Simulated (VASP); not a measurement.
# Al3W4O16 (a cell with a defect) in VASP: single point with PBE

Aim: the single point of Al3W4O16 (a cell with a defect) with PBE.

All numbers are computed with VASP 6.6.1; they aren't measurements. Logs are shortened: lines on timing, memory, paths and dates and some standing lists are left out, and cuts for length are marked.

## Step 1: The cell of the first run

The cell holds a defect, 23 atoms: a = 5.371 Å, b = 5.371 Å, c = 9.105 Å, α = 88.06°, β = 88.06°, γ = 64.35°.

## Step 2: Single point, PBE

Input file INCAR:

```
ALGO = Normal
EDIFF = 1E-6
ENCUT = 520
GGA = PE
GGA_COMPAT = False
ISIF = 2
ISMEAR = -1
LASPH = True
LCHARG = True
LELF = True
LREAL = False
LVHAR = True
LWAVE = False
NBANDS = 98
NELM = 120
PREC = Accurate
SIGMA = 0.05
```

Input file KPOINTS:

```
k-points
0
Gamma
  3 3 2
```

Input file POSCAR:

```
Al3W4O16
1.0
    4.5459190000      2.8596840000      0.0000000000
    4.5459190000     -2.8596840000      0.0000000000
    0.3638140000      0.0000000000     -9.0975940000
Al W O
3 4 16
Direct
    0.2499531747      0.2517621158      0.2499104708
    0.7512034789      0.7505226344      0.2499044253
    0.2486144132      0.2531281986      0.7499099212
    0.7526974742      0.2439615439     -0.0079413304
    0.2519740866      0.7569099466     -0.0025042885
    0.7447962985      0.2496255034      0.5022622465
    0.2578908898      0.7490601939      0.5078362477
    0.4058369865      0.9053579126      0.3476452126
    0.0952697822      0.5972857392      0.1517745241
    0.5963632011      0.0959065073      0.1521903483
    0.9044335695      0.4064512750      0.3480560904
    0.0965472177      0.0977949080      0.1091971130
    0.9036394688      0.9016609285      0.3981392223
    0.4039427318      0.4051739867      0.3906362495
    0.6000142979      0.5981406643      0.1016882046
    0.3683905939      0.9207775010      0.8540195353
    0.1313885880      0.5832203288      0.6454170190
    0.5809747005      0.1333084549      0.6458042643
    0.9185184259      0.3703424736      0.8544084293
    0.1040418160      0.1067519056      0.6014249482
    0.8933477585      0.8910530994      0.9091300403
    0.3949865230      0.3976833245      0.8983988514
    0.6107216133      0.6083098083      0.5906971667
```

Potentials or basis: VASP PAW PBE potentials, release 64 (Al, W_sv, O).

Command:

```sh
cat potpaw_PBE.64/Al/POTCAR potpaw_PBE.64/W_sv/POTCAR potpaw_PBE.64/O/POTCAR > POTCAR
mpirun -np 1 vasp_std > vasp.out
```

OUTCAR:

```text
EDIFF = 1E-6
   ENCUT = 520
   GGA = PE
   ISIF = 2
   ISMEAR = -1
   LASPH = True
   LREAL = False
   NELM = 120
   PREC = Accurate

 ion  position               nearest neighbor table
   1  0.250  0.252  0.250-   9 1.88  11 1.88  10 1.88   8 1.88  12 1.93  14 1.93   2 2.85   2 2.87

   2  0.751  0.751  0.250-   9 1.87  11 1.87  10 1.88   8 1.88  15 1.97  13 1.97   1 2.85   1 2.87

   3  0.249  0.253  0.750-  17 1.85  19 1.85  16 1.85  18 1.85  22 1.93  20 1.93   7 3.42   4 3.42
                             6 3.43   5 3.43
   4  0.753  0.244  0.992-  19 1.79  21 1.88  22 1.95  10 1.97  12 2.00  15 2.00   5 2.82   5 2.90
                             3 3.42
   5  0.252  0.757  0.997-  16 1.79  21 1.93  15 1.95  12 1.96   9 1.97  22 1.98   4 2.82   4 2.90
                             3 3.43
   6  0.745  0.250  0.502-  18 1.79  23 1.93  13 1.95  14 1.96  11 1.97  20 1.98   7 2.82   7 2.90
                             3 3.43
   7  0.258  0.749  0.508-  17 1.79  23 1.88  20 1.95   8 1.97  14 2.00  13 2.00   6 2.82   6 2.90
                             3 3.42
   8  0.406  0.905  0.348-   2 1.88   1 1.88   7 1.97
   9  0.095  0.597  0.152-   2 1.87   1 1.88   5 1.97
  10  0.596  0.096  0.152-   2 1.88   1 1.88   4 1.97
  11  0.904  0.406  0.348-   2 1.87   1 1.88   6 1.97
  12  0.097  0.098  0.109-   1 1.93   5 1.96   4 2.00
  13  0.904  0.902  0.398-   6 1.95   2 1.97   7 2.00
  14  0.404  0.405  0.391-   1 1.93   6 1.96   7 2.00
  15  0.600  0.598  0.102-   5 1.95   2 1.97   4 2.00
  16  0.368  0.921  0.854-   5 1.79   3 1.85
  17  0.131  0.583  0.645-   7 1.79   3 1.85
  18  0.581  0.133  0.646-   6 1.79   3 1.85
  19  0.919  0.370  0.854-   4 1.79   3 1.85
  20  0.104  0.107  0.601-   3 1.93   7 1.95   6 1.98
  21  0.893  0.891  0.909-   4 1.88   5 1.93
  22  0.395  0.398  0.898-   3 1.93   4 1.95   5 1.98
  23  0.611  0.608  0.591-   7 1.88   6 1.93

  LATTYP: Found a base centered monoclinic cell.
 ALAT       =     9.0918380000
 B/A-ratio  =     0.6290662020
 C/A-ratio  =     1.0014328873
 COS(beta)  =    -0.0399581956

  Lattice vectors:

 A1 = (  -4.5459190000,  -2.8596840000,   0.0000000000)
 A2 = (  -4.5459190000,   2.8596840000,   0.0000000000)
 A3 = (   0.3638140000,   0.0000000000,  -9.0975940000)

Analysis of symmetry for initial positions (statically):
=====================================================================
 Subroutine PRICEL returns:
 Original cell was already a primitive cell.

 Routine SETGRP: Setting up the symmetry group for a
 base centered monoclinic supercell.

 Subroutine GETGRP returns: Found  1 space group operations
 (whereof  1 operations were pure point group operations)
 out of a pool of  4 trial point group operations.

The static configuration has the point symmetry C_1 .

Analysis of symmetry for dynamics (positions and initial velocities):
=====================================================================
 Subroutine PRICEL returns:
 Original cell was already a primitive cell.

 Routine SETGRP: Setting up the symmetry group for a
 base centered monoclinic supercell.

 Subroutine GETGRP returns: Found  1 space group operations
 (whereof  1 operations were pure point group operations)
 out of a pool of  4 trial point group operations.

The dynamic configuration has the point symmetry C_1 .

 Subroutine INISYM returns: Found  1 space group operations
 (whereof  1 operations are pure point group operations),
 and found     1 'primitive' translations

----------------------------------------------------------------------------------------

                                     Primitive cell

  volume of cell :     236.5355

  direct lattice vectors                    reciprocal lattice vectors
     4.545919000  2.859684000  0.000000000     0.109988761  0.174844493  0.004398465
     4.545919000 -2.859684000  0.000000000     0.109988761 -0.174844493  0.004398465
     0.363814000  0.000000000 -9.097594000     0.000000000  0.000000000 -0.109919172

  length of vectors
     5.370583966  5.370583966  9.104865579     0.206609465  0.206609465  0.109919172

  position of ions in fractional coordinates (direct lattice)
     0.249953175  0.251762116  0.249910471
     0.751203479  0.750522634  0.249904425
     0.248614413  0.253128199  0.749909921
     0.752697474  0.243961544  0.992058670
     0.251974087  0.756909947  0.997495712
     0.744796298  0.249625503  0.502262247
[... 15 lines left out ...]
     0.394986523  0.397683325  0.898398851
     0.610721613  0.608309808  0.590697167

  ion indices of the primitive-cell ions
   primitive index   ion index
                 1           1
                 2           2
                 3           3
                 4           4
                 5           5
                 6           6
[... 15 lines left out ...]
                22          22
                23          23

----------------------------------------------------------------------------------------

 KPOINTS: k-points

Automatic generation of k-mesh.
 Grid dimensions read from file:
 generate k-points for:    3    3    2

 Generating k-lattice:

  Cartesian coordinates                     Fractional coordinates (reciprocal lattice)
     0.036662920  0.058281498  0.001466155     0.333333333  0.000000000  0.000000000
     0.036662920 -0.058281498  0.001466155     0.000000000  0.333333333  0.000000000
     0.000000000  0.000000000 -0.054959586     0.000000000  0.000000000  0.500000000

  Length of vectors
     0.068869822  0.068869822  0.054959586

  Shift w.r.t. Gamma in fractional coordinates (k-lattice)
     0.000000000  0.000000000  0.000000000

 Subroutine IBZKPT returns following result:
 ===========================================

 Found     10 irreducible k-points:

 Following reciprocal coordinates:
            Coordinates               Weight
  0.000000  0.000000  0.000000      1.000000
  0.333333  0.000000  0.000000      2.000000
  0.000000 -0.333333 -0.000000      2.000000
  0.333333  0.333333  0.000000      2.000000
 -0.333333  0.333333  0.000000      2.000000
  0.000000  0.000000  0.500000      1.000000
  0.333333  0.000000  0.500000      2.000000
  0.000000 -0.333333  0.500000      2.000000
  0.333333  0.333333  0.500000      2.000000
 -0.333333  0.333333  0.500000      2.000000
   k-points           NKPTS =     10   k-points in BZ     NKDIM =     10   number of bands    NBANDS=     98
   number of dos      NEDOS =    301   number of ions     NIONS =     23
   total plane-waves  NPLWV = 112000
   dimension x,y,z NGX =    40 NGY =   40 NGZ =   70
   dimension x,y,z NGXF=    80 NGYF=   80 NGZF=  140
   ions per type =               3   4  16
   NGX,Y,Z   is equivalent  to a cutoff of  12.38, 12.38, 12.78 a.u.
   NGXF,Y,Z  is equivalent  to a cutoff of  24.76, 24.76, 25.56 a.u.
 SYSTEM =  unknown system
   PREC   = accura    normal or accurate (medium, high low for compatibility)
   ISTART =      0    job   : 0-new  1-cont  2-samecut
   ICHARG =      2    charge: 1-file 2-atom 10-const
   ISPIN  =      1    spin polarized calculation?
   LNONCOLLINEAR =      F non collinear calculations
   LSORBIT =      F    spin-orbit coupling
   LASPH  =      T    aspherical Exc in radial PAW
   ENCUT  =  520.0 eV  38.22 Ry    6.18 a.u.   9.99  9.99 16.93*2*pi/ulx,y,z
   NELM   =    120;   NELMIN=  2; NELMDL= -5     # of ELM steps
   EDIFF  = 0.1E-05   stopping-criterion for ELM
   LREAL  =      F    real-space projection
[... 7 lines left out ...]
   TEBEG  =    0.0;   TEEND  =   0.0 temperature during run
   PSTRESS=    0.0 pullay stress
   NELECT =     161.0000    total number of electrons
   NUPDOWN=      -1.0000    fix difference up-down
   EMIN   =  10.00;   EMAX   =-10.00  energy-range for DOS
   EFERMI =   0.00;   METHOD = LEGACY
   ISMEAR =    -1;   SIGMA  =   0.05  broadening in eV -4-tet -1-fermi 0-gaus
   EFERMI_NEDOS =   21; number of points for ismear=-14 and -15
   IALGO  =     38    algorithm
   IMIX   =      4    mixing-type and parameters
     AMIX     =   0.40;   BMIX     =  1.00
     AMIX_MAG =   1.60;   BMIX_MAG =  1.00
  volume/ion in A,a.u.               =      10.28        69.40
  Fermi-wavevector in a.u.,A,eV,Ry     =   1.440074  2.721345 28.215926  2.073812
  Thomas-Fermi vector in A             =   2.558858
   LORBIT       =      0    0 simple, 1 ext, 2 COOP (PROOUT), +10 PAW based schemes
   GGA     = PE    functional components
   LHFCALC =     F    Hartree Fock is set to
   AEXX    =    0.0000 exact exchange contribution
   IVDW    =     0    specifies the selected vdW correction
   LEPSILON=     F    determine dielectric tensor
   LRPA    =     F    only Hartree local field effects (RPA)
 non-spin polarized calculation
  energy-cutoff  :      520.00
  volume of cell :      236.54
 maximum number of plane-waves:      6419
   NGX = 19   NGY = 19   NGZ = 33

 number of electron     161.0000012 magnetization

 Free energy of the ion-electron system (eV)
  ---------------------------------------------------
  ext. energy  EPLUGINS =         0.00000000
  ---------------------------------------------------
  free energy    TOTEN  =      -194.69333236 eV

  energy without entropy =     -194.66006726  energy(sigma->0) =     -194.67669981

 E-fermi :   5.9114     XC(G=0): -11.4053

 val. band max:        5.8992074111   @ k =   0.3333   0.3333   0.5000
 cond. band min:       6.5800910091   @ k =   0.0000  -0.3333  -0.0000
 fundamental gap:      0.6808835980
 Fermi energy:         5.9114181795

 k-point     1 :       0.0000    0.0000    0.0000
  band No.  band energies     occupation
      1     -70.0353      2.00000
      2     -70.0349      2.00000
      3     -69.9947      2.00000
      4     -69.9944      2.00000
      5     -34.8512      2.00000
      6     -34.8506      2.00000
[... 84 lines left out ...]
     91       8.7610      0.00000
     92       8.7945      0.00000

 k-point     2 :       0.3333    0.0000    0.0000
  band No.  band energies     occupation
      1     -70.0267      2.00000
      2     -70.0263      2.00000
      3     -70.0034      2.00000
      4     -70.0031      2.00000
      5     -34.6751      2.00000
      6     -34.6746      2.00000
[... 844 lines left out ...]
     91       8.7854      0.00000
     92       8.8614      0.00000
 [bands above 92 left out]

------------------------ aborting loop because EDIFF is reached ----------------------------------------

  FORCE on cell =-STRESS in cart. coord.  units (eV):
  Direction    XX          YY          ZZ          XY          YZ          ZX
  --------------------------------------------------------------------------------------
  -------------------------------------------------------------------------------------
  Total       16.2944902     26.0551788     17.4126005     -0.0023938      0.0041492      1.9552796
  in kB      110.3710243    176.4852253    117.9445650     -0.0162142      0.0281045     13.2441220
  external PRESSURE =     134.9336049 kB  Pullay stress =       0.0000000 kB

 VOLUME and BASIS-vectors are now :
 -----------------------------------------------------------------------------
  energy-cutoff  :      520.00
  volume of cell :      236.54
      direct lattice vectors                 reciprocal lattice vectors
     4.545919000  2.859684000  0.000000000     0.109988761  0.174844493  0.004398465
     4.545919000 -2.859684000  0.000000000     0.109988761 -0.174844493  0.004398465
     0.363814000  0.000000000 -9.097594000     0.000000000  0.000000000 -0.109919172

 POSITION                                       TOTAL-FORCE (eV/Angst)
 -----------------------------------------------------------------------------------
      2.37168     -0.00517     -2.27358         0.000340     -0.004227     -0.000268
      6.91764      0.00195     -2.27353        -0.000522      0.001481     -0.000448
      2.55371     -0.01291     -6.82238        -0.000170     -0.002976     -0.000620
      4.89166      1.45482     -9.02535        -0.073074     -0.092613     -0.199701
      4.94921     -1.44396     -9.07481        -0.131874      0.067987     -0.138486
      4.70329      1.41603     -4.56938         0.133425      0.068086      0.137997
[... 15 lines left out ...]
      3.93026     -0.00771     -8.17327        -0.148474     -0.018883      0.138084
      5.75652      0.00690     -5.37392         0.215846      0.042433     -0.170870
 -----------------------------------------------------------------------------------
    total drift:                               -0.000948      0.001120      0.000480

  FREE ENERGIE OF THE ION-ELECTRON SYSTEM (eV)
  ---------------------------------------------------
  free  energy   TOTEN  =      -194.6933323608 eV

  energy  without entropy=     -194.6600672584  energy(sigma->0) =     -194.67669981
```

It took 7.4 min on 1 thread of Oxide Virtual Turin-like, shared host; peak memory 0.39 GiB.

Results:

| Quantity | Value |
| --- | --- |
| Free energy | -194.6933 eV |
| Pressure | 13.5 GPa |
| Largest force | 0.332 eV/Å |
| Band gap on the k mesh | zero (an odd number of electrons rules out a gap without spin polarisation) |

Forces on the atoms (eV/Å):
```
Al   0.000 -0.004  0.000
Al  -0.001  0.001  0.000
Al   0.000 -0.003 -0.001
W   -0.073 -0.093 -0.200
W   -0.132  0.068 -0.138
W    0.133  0.068  0.138
W    0.072 -0.093  0.201
O    0.082 -0.004  0.086
O   -0.078  0.003 -0.081
O   -0.082 -0.003 -0.085
O    0.078  0.003  0.082
O    0.140 -0.021 -0.148
O   -0.136  0.030  0.134
O   -0.141 -0.022  0.148
O    0.137  0.030 -0.134
O    0.228 -0.038  0.238
O   -0.232  0.035 -0.232
O   -0.228 -0.038 -0.238
O    0.231  0.034  0.232
O    0.148 -0.019 -0.138
O   -0.215  0.041  0.170
O   -0.148 -0.019  0.138
O    0.216  0.042 -0.171
```

Stress tensor (GPa, compression positive):
```
11.04  0.00  1.32
 0.00 17.65  0.00
 1.32  0.00 11.79
```

Levels at points of the mesh, in eV from the Fermi level:
```
           k point  band 76  band 77  band 78  band 79  band 80  band 81  band 82  band 83  band 84  band 85
(0.00, 0.00, 0.00)    -2.02    -1.90    -1.77    -1.64    -1.11    -0.25    -0.06     1.62     1.76     1.78
(0.00, 0.00, 0.50)    -1.99    -1.95    -1.90    -1.53    -1.27    -0.15    -0.12     1.65     1.65     1.80
```

Caveat: the k points lie up to 0.43 Å⁻¹ apart, too coarse for converged energies and pressures of a metal; spin-orbit coupling is left out, which moves the levels of the heavy elements; an odd number of electrons without spin polarisation forces a metal; a magnetic or distorted state may lie lower.

The gap in the log of VASP goes by the Fermi energy; the results here count the filled bands.